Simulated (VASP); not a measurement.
Runs of VASP 6.6.1 on Hf. The structure is that of space group Im-3m (No. 229), or close to it. The cells are those of the table. This isn't the form of Hf at room conditions, which is hcp.

```csv
cell,k mesh,gap on the mesh (eV),pressure (GPa)
"a = 2.759 Å, angles 109.5°, 1 atom",20 × 20 × 20,none,(b)
"a = 3.063 Å, angles 109.5°, 1 atom",18 × 18 × 18,none,-4.1
"a = 2.940 Å, angles 109.5°, 1 atom",18 × 18 × 18,none,10.0
"a = 3.023 Å, angles 109.5°, 1 atom",18 × 18 × 18,none,-0.3
"a = 2.709 Å, angles 109.5°, 1 atom",20 × 20 × 20,none,(a)
```

Alike in all rows: task single point; level PBEsol; potentials or basis VASP PAW PBE potentials, release 64 (Hf_pv); no spin polarisation; cutoff (eV) 500; smearing gaussian 0.05 eV.

Fill in the values left out.

(a) 58.7; (b) 45.2.

Caveats: the PAW data sets were made with another functional, which shifts forces and pressure a little; spin-orbit coupling is left out, which moves the levels of the heavy elements; the cell stands under pressure (at least some runs); the cell stands under tension (at least some runs).

A k mesh can miss the band edges, and the runs leave out spin-orbit coupling on Hf.

A gap of «none» marks levels without a gap at the run's occupations.

Timing: 5 timed runs behind this (PBEsol single point) took 10 to 32 s of wall time each (median 11 s), on one MPI rank of Intel Xeon 8481C. Launch command: `mpirun -np 1 vasp_std > vasp.out`. The hosts were shared with other jobs, which can slow a run.
